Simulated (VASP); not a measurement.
# Ga3B2As (P6/mmm) in VASP: a series of runs

Ga3B2As is run at these levels: PBE; tasks: single point.

Everything below comes from runs of VASP 6.6.1. Logs are shortened: lines on timing, memory, paths and dates and some standing lists are left out, and cuts for length are marked.

### 1 The cell of the first run

Symmetry: P6/mmm, No. 191, hexagonal system. The conventional cell has a = 6.433 Å, b = 6.433 Å, c = 2.632 Å, α = 90.00°, β = 90.00°, γ = 120.00°. Ga (site symmetry mmm) has 4 B at 2.28 Å and 2 Ga at 2.63 Å within 3.0 Å. B (site symmetry -6m2) has 6 Ga at 2.28 Å and 2 B at 2.63 Å within 3.0 Å. Within 3.5 Å of As (site symmetry 6/mmm) lie 2 As at 2.63 Å and 12 Ga at 3.48 Å.

The cell was generated, and may not be a known phase.

### 2 Single point, PBE

Contents of INCAR:

```
SYSTEM = Ga3B2As
PREC = Accurate
ENCUT = 520
EDIFF = 1E-7
ISMEAR = 0
SIGMA = 0.1
LREAL = .False.
LASPH = .True.
NELM = 100
ALGO = Normal
ISIF = 2
LWAVE = .False.
LCHARG = .False.
GGA = PE
NBANDS = 34
```

Contents of KPOINTS:

```
regular mesh
0
Gamma
  3 3 6
  0 0 0
```

Contents of POSCAR:

```
Ga3B2As
1.0
    6.4330981507      0.0000000000      0.0000000000
   -3.2165490753      5.5712264235      0.0000000000
    0.0000000000      0.0000000000      2.6316985378
Ga B As
3 2 1
Direct
    0.5000000000      0.5000000000      0.5000000000
    0.5000000000      0.0000000000      0.5000000000
    0.0000000000      0.5000000000      0.5000000000
    0.6666666667      0.3333333333      0.0000000000
    0.3333333333      0.6666666667      0.0000000000
    0.0000000000      0.0000000000      0.0000000000
```

Potentials or basis: VASP PAW PBE potentials, release 64 (Ga_d, B, As).

Run with:

```
> cat potpaw_PBE.64/Ga_d/POTCAR potpaw_PBE.64/B/POTCAR potpaw_PBE.64/As/POTCAR > POTCAR
> mpirun -np 1 vasp_std > vasp.out
```

OUTCAR:

```text
SYSTEM = Ga3B2As
   PREC = Accurate
   ENCUT = 520
   EDIFF = 1E-7
   ISMEAR = 0
   LREAL = .False.
   LASPH = .True.
   NELM = 100
   ISIF = 2
   GGA = PE

 ion  position               nearest neighbor table
   1  0.500  0.500  0.500-   4 2.28   5 2.28   4 2.28   5 2.28
   2  0.500  0.000  0.500-   4 2.28   5 2.28   4 2.28   5 2.28
   3  0.000  0.500  0.500-   4 2.28   5 2.28   4 2.28   5 2.28
   4  0.667  0.333  0.000-   2 2.28   2 2.28   3 2.28   3 2.28   1 2.28   1 2.28
   5  0.333  0.667  0.000-   2 2.28   2 2.28   3 2.28   3 2.28   1 2.28   1 2.28
   6  0.000  0.000  0.000-

  LATTYP: Found a hexagonal cell.
 ALAT       =     6.4330981507
 C/A-ratio  =     0.4090872665

  Lattice vectors:

 A1 = (   6.4330981507,   0.0000000000,   0.0000000000)
 A2 = (  -3.2165490753,   5.5712264235,   0.0000000000)
 A3 = (   0.0000000000,   0.0000000000,   2.6316985378)

Analysis of symmetry for initial positions (statically):
=====================================================================
 Subroutine PRICEL returns:
 Original cell was already a primitive cell.

 Routine SETGRP: Setting up the symmetry group for a
 hexagonal supercell.

 Subroutine GETGRP returns: Found 24 space group operations
 (whereof 24 operations were pure point group operations)
 out of a pool of 24 trial point group operations.

The static configuration has the point symmetry D_6h.

Analysis of symmetry for dynamics (positions and initial velocities):
=====================================================================
 Subroutine PRICEL returns:
 Original cell was already a primitive cell.

 Routine SETGRP: Setting up the symmetry group for a
 hexagonal supercell.

 Subroutine GETGRP returns: Found 24 space group operations
 (whereof 24 operations were pure point group operations)
 out of a pool of 24 trial point group operations.

The dynamic configuration has the point symmetry D_6h.

 Subroutine INISYM returns: Found 24 space group operations
 (whereof 24 operations are pure point group operations),
 and found     1 'primitive' translations

----------------------------------------------------------------------------------------

                                     Primitive cell

  volume of cell :      94.3207

  direct lattice vectors                    reciprocal lattice vectors
     6.433098151  0.000000000  0.000000000     0.155446097  0.089746846  0.000000000
[... 82 lines left out ...]
   LREAL  =      F    real-space projection
   EDIFFG = 0.1E-05   stopping-criterion for IOM
   NSW    =      0    number of steps for IOM
   IBRION =     -1    ionic relax: 0-MD 1-quasi-New 2-CG
   NFREE  =      0    steps in history (QN), initial steepest desc. (CG)
   ISIF   =      2    stress and relaxation
   ISYM   =      2    0-nonsym 1-usesym 2-fastsym
   POTIM  = 0.5000    time-step for ionic-motion
   TEBEG  =    0.0;   TEEND  =   0.0 temperature during run
   PSTRESS=    0.0 pullay stress
   NELECT =      50.0000    total number of electrons
   NUPDOWN=      -1.0000    fix difference up-down
   EMIN   =  10.00;   EMAX   =-10.00  energy-range for DOS
   EFERMI =   0.00;   METHOD = LEGACY
   ISMEAR =     0;   SIGMA  =   0.10  broadening in eV -4-tet -1-fermi 0-gaus
   EFERMI_NEDOS =   21; number of points for ismear=-14 and -15
   IALGO  =     38    algorithm
   IMIX   =      4    mixing-type and parameters
     AMIX     =   0.40;   BMIX     =  1.00
     AMIX_MAG =   1.60;   BMIX_MAG =  1.00
  volume/ion in A,a.u.               =      15.72       106.08
  Fermi-wavevector in a.u.,A,eV,Ry     =   1.324939  2.503771 23.884519  1.755463
  Thomas-Fermi vector in A             =   2.454436
   LORBIT       =      0    0 simple, 1 ext, 2 COOP (PROOUT), +10 PAW based schemes
   GGA     = PE    functional components
   LHFCALC =     F    Hartree Fock is set to
   AEXX    =    0.0000 exact exchange contribution
   IVDW    =     0    specifies the selected vdW correction
   LEPSILON=     F    determine dielectric tensor
   LRPA    =     F    only Hartree local field effects (RPA)
 non-spin polarized calculation
 Gauss-broadening in eV      SIGMA  =   0.10
  energy-cutoff  :      520.00
  volume of cell :       94.32
 maximum number of plane-waves:      2590
 NGX is ok and might be reduce to    48

 number of electron      49.9999929 magnetization

 Free energy of the ion-electron system (eV)
  ---------------------------------------------------
  ext. energy  EPLUGINS =         0.00000000
  ---------------------------------------------------
  free energy    TOTEN  =       -22.67212971 eV

  energy without entropy =      -22.64428111  energy(sigma->0) =      -22.65820541

 E-fermi :   5.6387     XC(G=0): -10.8157

 val. band max:        5.6374688139   @ k =   0.3333   0.3333   0.3333
 cond. band min:       5.6649786621   @ k =   0.3333   0.3333   0.1667
 fundamental gap:      0.0275098481
 Fermi energy:         5.6387322335

 k-point     1 :       0.0000    0.0000    0.0000
  band No.  band energies     occupation
      1     -10.0857      2.00000
      2     -10.0428      2.00000
      3     -10.0428      2.00000
      4      -9.9506      2.00000
      5      -9.7947      2.00000
      6      -9.7947      2.00000
[... 433 lines left out ...]
     33      10.3012      0.00000
     34      10.5767      0.00000

------------------------ aborting loop because EDIFF is reached ----------------------------------------

  FORCE on cell =-STRESS in cart. coord.  units (eV):
  Direction    XX          YY          ZZ          XY          YZ          ZX
  --------------------------------------------------------------------------------------
  -------------------------------------------------------------------------------------
  Total        0.0094041      0.0094041      0.2185103      0.0000000     -0.0000000      0.0000000
  in kB        0.1597428      0.1597428      3.7117210      0.0000000     -0.0000000      0.0000000
  external PRESSURE =       1.3437355 kB  Pullay stress =       0.0000000 kB

 VOLUME and BASIS-vectors are now :
 -----------------------------------------------------------------------------
  energy-cutoff  :      520.00
  volume of cell :       94.32
      direct lattice vectors                 reciprocal lattice vectors
     6.433098151  0.000000000  0.000000000     0.155446097  0.089746846  0.000000000
    -3.216549075  5.571226423  0.000000000     0.000000000  0.179493692  0.000000000
     0.000000000  0.000000000  2.631698538     0.000000000  0.000000000  0.379982732

 POSITION                                       TOTAL-FORCE (eV/Angst)
 -----------------------------------------------------------------------------------
      1.60827      2.78561      1.31585        -0.000000      0.000000     -0.000000
      3.21655      0.00000      1.31585        -0.000000      0.000000     -0.000000
     -1.60827      2.78561      1.31585        -0.000000      0.000000     -0.000000
      3.21655      1.85708      0.00000         0.000000      0.000000      0.000000
     -0.00000      3.71415      0.00000        -0.000000     -0.000000     -0.000000
      0.00000      0.00000      0.00000        -0.000000      0.000000     -0.000000
 -----------------------------------------------------------------------------------
    total drift:                               -0.000000      0.000000     -0.000000

  FREE ENERGIE OF THE ION-ELECTRON SYSTEM (eV)
  ---------------------------------------------------
  free  energy   TOTEN  =       -22.6721297089 eV

  energy  without entropy=      -22.6442811107  energy(sigma->0) =      -22.65820541
```

OSZICAR:

```text
N       E                     dE             d eps       ncg     rms          rms(c)
DAV:   1     0.356731620615E+03    0.35673E+03   -0.23507E+04   848   0.239E+03
DAV:   2     0.234607704717E+02   -0.33327E+03   -0.31920E+03   848   0.514E+02
DAV:   3    -0.225548960085E+02   -0.46016E+02   -0.44851E+02  1008   0.146E+02
DAV:   4    -0.244529380083E+02   -0.18980E+01   -0.18798E+01   938   0.299E+01
DAV:   5    -0.244985326182E+02   -0.45595E-01   -0.45553E-01   988   0.454E+00    0.594E+00
DAV:   6    -0.227309337029E+02    0.17676E+01   -0.44305E+00  1030   0.174E+01    0.215E+00
DAV:   7    -0.226862813480E+02    0.44652E-01   -0.85722E-01   948   0.459E+00    0.123E+00
DAV:   8    -0.226766882579E+02    0.95931E-02   -0.80521E-02  1040   0.198E+00    0.694E-01
DAV:   9    -0.226720983888E+02    0.45899E-02   -0.80306E-03  1232   0.893E-01    0.986E-02
DAV:  10    -0.226721169581E+02   -0.18569E-04   -0.23261E-03   982   0.360E-01    0.371E-02
DAV:  11    -0.226721271115E+02   -0.10153E-04   -0.18127E-04   980   0.109E-01    0.153E-02
DAV:  12    -0.226721293029E+02   -0.21914E-05   -0.32754E-05   938   0.386E-02    0.545E-03
DAV:  13    -0.226721297907E+02   -0.48781E-06   -0.50754E-06   996   0.178E-02    0.172E-03
DAV:  14    -0.226721297089E+02    0.81821E-07   -0.36166E-07   836   0.488E-03
   1 F= -.22672130E+02 E0= -.22658205E+02  d E =-.278486E-01
```

Wall time 37 s (1 thread of Intel Xeon Platinum 8488C (Sapphire Rapids), shared host); peak memory 0.21 GiB.

Results:

| Quantity | Value |
| --- | --- |
| Free energy | -22.6721 eV |
| Pressure | 0.1 GPa |
| Band gap on the k mesh | zero (bands 25 and 26 overlap by 2.28 eV) |

Levels at points of the mesh, in eV from the Fermi level:
```tsv
k point	band 22	band 23	band 24	band 25	band 26	band 27	band 28	band 29
(0.00, 0.00, 0.00)	-5.38	-1.44	-1.44	1.58	3.56	3.66	4.12	4.12
(0.00, 0.00, 0.50)	-3.96	-3.96	-1.83	-1.83	-0.55	-0.55	0.84	0.84
```

Caveat: the k points lie up to 0.40 Å⁻¹ apart, too coarse for converged energies and pressures of a metal.

### 3 Single point, PBE

This run uses another cell than the first one, of 15.47 Å³/atom.

Contents of INCAR:

```
SYSTEM = Ga3B2As
  PREC = Accurate
  ENCUT = 520
  EDIFF = 1E-7
  ISMEAR = 0
  SIGMA = 0.1
  LREAL = .FALSE.
  LASPH = .TRUE.
  NELM = 60
  ALGO = Normal
  ISIF = 2
  LWAVE = .FALSE.
  LCHARG = .FALSE.
  GGA = PE
  NBANDS = 34
```

Contents of KPOINTS:

```
regular mesh
0
G
  6 6 4
  0 0 0
```

POSCAR: that of step 2 with these lines changed.

```diff
@@ -2,5 +2,5 @@
 1.0
-    6.4330981507      0.0000000000      0.0000000000
-   -3.2165490753      5.5712264235      0.0000000000
-    0.0000000000      0.0000000000      2.6316985378
+    5.9700399500      0.0000000000      0.0000000000
+   -2.9850199750      5.1702062583      0.0000000000
+    0.0000000000      0.0000000000      3.0063395822
 Ga B As
```

Potentials or basis: VASP PAW PBE potentials, release 64 (Ga_d, B, As).

Run with:

```
> cat potpaw_PBE.64/Ga_d/POTCAR potpaw_PBE.64/B/POTCAR potpaw_PBE.64/As/POTCAR > POTCAR
> mpirun -np 1 vasp_std > vasp.out
```

OUTCAR:

```text
SYSTEM = Ga3B2As
   PREC = Accurate
   ENCUT = 520
   EDIFF = 1E-7
   ISMEAR = 0
   LREAL = .FALSE.
   LASPH = .TRUE.
   NELM = 60
   ISIF = 2
   GGA = PE

 ion  position               nearest neighbor table
   1  0.500  0.500  0.500-   4 2.29   5 2.29   4 2.29   5 2.29
   2  0.500  0.000  0.500-   4 2.29   5 2.29   4 2.29   5 2.29
   3  0.000  0.500  0.500-   4 2.29   5 2.29   4 2.29   5 2.29
   4  0.667  0.333  0.000-   2 2.29   2 2.29   3 2.29   3 2.29   1 2.29   1 2.29
   5  0.333  0.667  0.000-   2 2.29   2 2.29   3 2.29   3 2.29   1 2.29   1 2.29
   6  0.000  0.000  0.000-

  LATTYP: Found a hexagonal cell.
 ALAT       =     5.9700399500
 C/A-ratio  =     0.5035710996

  Lattice vectors:

 A1 = (   5.9700399500,   0.0000000000,   0.0000000000)
 A2 = (  -2.9850199750,   5.1702062583,   0.0000000000)
 A3 = (   0.0000000000,   0.0000000000,   3.0063395822)

Analysis of symmetry for initial positions (statically):
=====================================================================
 Subroutine PRICEL returns:
[... 179 lines left out ...]
 cond. band min:       5.2701604357   @ k =   0.1667  -0.0000   0.2500
 fundamental gap:      0.0694114549
 Fermi energy:         5.2656002917

 k-point     1 :       0.0000    0.0000    0.0000
  band No.  band energies     occupation
      1      -9.6566      2.00000
      2      -9.5162      2.00000
      3      -9.4998      2.00000
      4      -9.4998      2.00000
      5      -9.4700      2.00000
      6      -9.4700      2.00000
[... 766 lines left out ...]
     33      10.5453      0.00000
     34      11.0974      0.00000

------------------------ aborting loop because EDIFF is reached ----------------------------------------

  FORCE on cell =-STRESS in cart. coord.  units (eV):
  Direction    XX          YY          ZZ          XY          YZ          ZX
  --------------------------------------------------------------------------------------
  -------------------------------------------------------------------------------------
  Total        0.0596550      0.0596550      0.1474294      0.0000000      0.0000000      0.0000000
  in kB        1.0299930      1.0299930      2.5454908      0.0000000      0.0000000      0.0000000
  external PRESSURE =       1.5351589 kB  Pullay stress =       0.0000000 kB

 VOLUME and BASIS-vectors are now :
 -----------------------------------------------------------------------------
  energy-cutoff  :      520.00
  volume of cell :       92.79
      direct lattice vectors                 reciprocal lattice vectors
     5.970039950  0.000000000  0.000000000     0.167503067  0.096707941  0.000000000
    -2.985019975  5.170206258  0.000000000     0.000000000  0.193415881  0.000000000
     0.000000000  0.000000000  3.006339582     0.000000000  0.000000000  0.332630421

 POSITION                                       TOTAL-FORCE (eV/Angst)
 -----------------------------------------------------------------------------------
      1.49251      2.58510      1.50317         0.000000      0.000000      0.000000
      2.98502      0.00000      1.50317         0.000000      0.000000      0.000000
     -1.49251      2.58510      1.50317         0.000000      0.000000      0.000000
      2.98502      1.72340      0.00000         0.000000      0.000000      0.000000
     -0.00000      3.44680      0.00000        -0.000000      0.000000      0.000000
      0.00000      0.00000      0.00000         0.000000      0.000000      0.000000
 -----------------------------------------------------------------------------------
    total drift:                               -0.000000      0.000000     -0.000000

  FREE ENERGIE OF THE ION-ELECTRON SYSTEM (eV)
  ---------------------------------------------------
  free  energy   TOTEN  =       -22.3212988790 eV

  energy  without entropy=      -22.3001830651  energy(sigma->0) =      -22.31074097
```

OSZICAR:

```text
N       E                     dE             d eps       ncg     rms          rms(c)
DAV:   1     0.361792056928E+03    0.36179E+03   -0.23566E+04  1488   0.238E+03
DAV:   2     0.241744690657E+02   -0.33762E+03   -0.32320E+03  1492   0.521E+02
DAV:   3    -0.224451900655E+02   -0.46620E+02   -0.45273E+02  1726   0.145E+02
DAV:   4    -0.243300392071E+02   -0.18848E+01   -0.18570E+01  1674   0.299E+01
DAV:   5    -0.243755074956E+02   -0.45468E-01   -0.45352E-01  1720   0.453E+00    0.644E+00
DAV:   6    -0.227182664654E+02    0.16572E+01   -0.10614E+01  1830   0.171E+01    0.283E+00
DAV:   7    -0.223456655100E+02    0.37260E+00   -0.15270E+00  1620   0.586E+00    0.144E+00
DAV:   8    -0.223275207132E+02    0.18145E-01   -0.27157E-01  1792   0.236E+00    0.648E-01
DAV:   9    -0.223218741319E+02    0.56466E-02   -0.30551E-02  1836   0.100E+00    0.270E-01
DAV:  10    -0.223213216687E+02    0.55246E-03   -0.39717E-03  1672   0.399E-01    0.563E-02
DAV:  11    -0.223212973770E+02    0.24292E-04   -0.41548E-04  1748   0.137E-01    0.245E-02
DAV:  12    -0.223212977327E+02   -0.35575E-06   -0.58252E-05  1620   0.423E-02    0.807E-03
DAV:  13    -0.223212990936E+02   -0.13609E-05   -0.73358E-06  1992   0.172E-02    0.206E-03
DAV:  14    -0.223212989835E+02    0.11013E-06   -0.71440E-07  1460   0.545E-03    0.939E-04
DAV:  15    -0.223212988780E+02    0.10548E-06   -0.73498E-08   932   0.190E-03    0.127E-04
DAV:  16    -0.223212988790E+02   -0.10295E-08   -0.17857E-08   842   0.110E-03
   1 F= -.22321299E+02 E0= -.22310741E+02  d E =-.211158E-01
```

stdout:

```text
POSCAR found type information on POSCAR GaB As
 POSCAR found :  3 types and       6 ions
 scaLAPACK will be used
 LDA part: xc-table for (Slater+PW92), standard interpolation
 POSCAR, INCAR and KPOINTS ok, starting setup
 FFT: planning ... GRIDC
 FFT: planning ... GRID_SOFT
 FFT: planning ... GRID
 WAVECAR not read
 entering main loop
```

Run time: 73 s. Hardware: 1 thread of Intel Xeon Platinum 8488C (Sapphire Rapids), shared host; peak memory 0.25 GiB.

Results:

```
Free energy            : -22.3213 eV
Pressure               : 0.2 GPa
Band gap on the k mesh : zero (bands 25 and 26 overlap by 2.56 eV)
```

Caveat: the k points lie up to 0.52 Å⁻¹ apart, too coarse for converged energies and pressures of a metal.

The gap in the log of VASP goes by the Fermi energy; the results here count the filled bands.